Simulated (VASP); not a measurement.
# Al in VASP: further runs, part 2 of 2

VASP 6.6.1. Earlier steps stand in the parts before.

## (3) Single point, PBE

The input, INCAR:

```
SYSTEM = Al
PREC = Accurate
ENCUT = 520
EDIFF = 1E-7
ISMEAR = -1
SIGMA = 0.08
LREAL = .False.
LASPH = .True.
NELM = 60
ALGO = Normal
ISIF = 2
LWAVE = .False.
LCHARG = .False.
GGA = PE
NBANDS = 18
```

The input, KPOINTS:

```
Automatic mesh
0
Gamma
  14 14 1
  0 0 0
```

The input, POSCAR:

```
Al
1.0
    2.8574853682      0.0000000000      0.0000000000
    0.0000000000      2.8574853682      0.0000000000
    0.0000000000      0.0000000000     26.1027000000
Al
6
Direct
    0.2500000000      0.2500000000      0.3046289729
    0.7500000000      0.7500000000      0.3834679539
    0.2500000000      0.2500000000      0.4612594304
    0.7500000000      0.7500000000      0.5387405689
    0.2500000000      0.2500000000      0.6165320451
    0.7500000000      0.7500000000      0.6953710288
```

Potentials or basis: VASP PAW PBE potentials, release 64 (Al).

Launch:

```sh
$ cat potpaw_PBE.64/Al/POTCAR > POTCAR
$ mpirun -np 1 vasp_std > vasp.out
```

OUTCAR:

```text
SYSTEM = Al
   PREC = Accurate
   ENCUT = 520
   EDIFF = 1E-7
   ISMEAR = -1
   LREAL = .False.
   LASPH = .True.
   NELM = 60
   ISIF = 2
   GGA = PE

 ion  position               nearest neighbor table
   1  0.250  0.250  0.305-   2 2.88   2 2.88   2 2.88   2 2.88
   2  0.750  0.750  0.383-   3 2.86   3 2.86   3 2.86   3 2.86   1 2.88   1 2.88   1 2.88   1 2.88

   3  0.250  0.250  0.461-   4 2.86   4 2.86   4 2.86   4 2.86   2 2.86   2 2.86   2 2.86   2 2.86

   4  0.750  0.750  0.539-   3 2.86   3 2.86   3 2.86   3 2.86   5 2.86   5 2.86   5 2.86   5 2.86

   5  0.250  0.250  0.617-   4 2.86   4 2.86   4 2.86   4 2.86   6 2.88   6 2.88   6 2.88   6 2.88

   6  0.750  0.750  0.695-   5 2.88   5 2.88   5 2.88   5 2.88

  LATTYP: Found a simple tetragonal cell.
 ALAT       =     2.8574853682
 C/A-ratio  =     9.1348499245

  Lattice vectors:

 A1 = (   2.8574853682,   0.0000000000,   0.0000000000)
 A2 = (   0.0000000000,   2.8574853682,   0.0000000000)
 A3 = (   0.0000000000,   0.0000000000,  26.1027000000)

Analysis of symmetry for initial positions (statically):
=====================================================================
[... 188 lines left out ...]

 k-point     1 :       0.0000    0.0000    0.0000
  band No.  band energies     occupation
      1      -9.3745      2.00000
      2      -8.6905      2.00000
      3      -7.6187      2.00000
      4      -6.1936      2.00000
      5      -4.4287      2.00000
      6      -2.2772      2.00000
[... 481 lines left out ...]
      5      -1.4144      2.00000
      6      -1.3281      2.00000
[... 10 lines left out ...]
     17       5.5169      0.00000
     18       6.6890      0.00000

 [... further k-points ...]

------------------------ aborting loop because EDIFF is reached ----------------------------------------

  FORCE on cell =-STRESS in cart. coord.  units (eV):
  Direction    XX          YY          ZZ          XY          YZ          ZX
  --------------------------------------------------------------------------------------
  -------------------------------------------------------------------------------------
  Total       -1.7927598     -1.7927598     -0.0130812     -0.0000000      0.0000000      0.0000000
  in kB      -13.4765657    -13.4765657     -0.0983344     -0.0000000      0.0000000      0.0000000
  external PRESSURE =      -9.0171553 kB  Pullay stress =       0.0000000 kB

 VOLUME and BASIS-vectors are now :
 -----------------------------------------------------------------------------
  energy-cutoff  :      520.00
  volume of cell :      213.13
      direct lattice vectors                 reciprocal lattice vectors
     2.857485368  0.000000000  0.000000000     0.349958047  0.000000000  0.000000000
     0.000000000  2.857485368  0.000000000     0.000000000  0.349958047  0.000000000
     0.000000000  0.000000000 26.102700000     0.000000000  0.000000000  0.038310213

 POSITION                                       TOTAL-FORCE (eV/Angst)
 -----------------------------------------------------------------------------------
      0.71437      0.71437      7.95164         0.000000     -0.000000      0.000823
      2.14311      2.14311     10.00955        -0.000000     -0.000000      0.000152
      0.71437      0.71437     12.04012        -0.000000     -0.000000      0.000383
      2.14311      2.14311     14.06258         0.000000      0.000000     -0.000383
      0.71437      0.71437     16.09315         0.000000      0.000000     -0.000152
      2.14311      2.14311     18.15106         0.000000     -0.000000     -0.000823
 -----------------------------------------------------------------------------------
    total drift:                                0.000000      0.000000      0.000003

  FREE ENERGIE OF THE ION-ELECTRON SYSTEM (eV)
  ---------------------------------------------------
  free  energy   TOTEN  =       -21.5341285826 eV

  energy  without entropy=      -21.4732503382  energy(sigma->0) =      -21.50368946
```

stdout:

```text
POSCAR found type information on POSCAR Al
 POSCAR found :  1 types and       6 ions
 scaLAPACK will be used
 LDA part: xc-table for (Slater+PW92), standard interpolation
 POSCAR, INCAR and KPOINTS ok, starting setup
 FFT: planning ... GRIDC
 FFT: planning ... GRID_SOFT
 FFT: planning ... GRID
 WAVECAR not read
 entering main loop
```

It took 2.4 min on 1 thread of AMD EPYC 9R45 (Zen 5), shared host; peak memory 0.32 GiB.

Results:

```yaml
Free_energy: -21.5341 eV
Band_gap_on_the_k_mesh: zero (bands 9 and 10 overlap by 4.32 eV)
```

Levels at points of the mesh, in eV from the Fermi level:
| k point | band 6 | band 7 | band 8 | band 9 | band 10 | band 11 | band 12 | band 13 |
| --- | --- | --- | --- | --- | --- | --- | --- | --- |
| (0.00, 0.00, 0.00) | -3.77 | -2.23 | 0.55 | 2.57 | 3.83 | 4.22 | 5.46 | 5.52 |
| (0.50, 0.00, 0.00) | -4.69 | -3.31 | -3.31 | -1.58 | -1.58 | 0.53 | 0.53 | 2.07 |
| (0.50, 0.50, 0.00) | -1.34 | -1.04 | -1.04 | -0.68 | -0.68 | 0.29 | 0.29 | 0.44 |

Caveat: there is no dipole correction, which matters where the two faces differ.
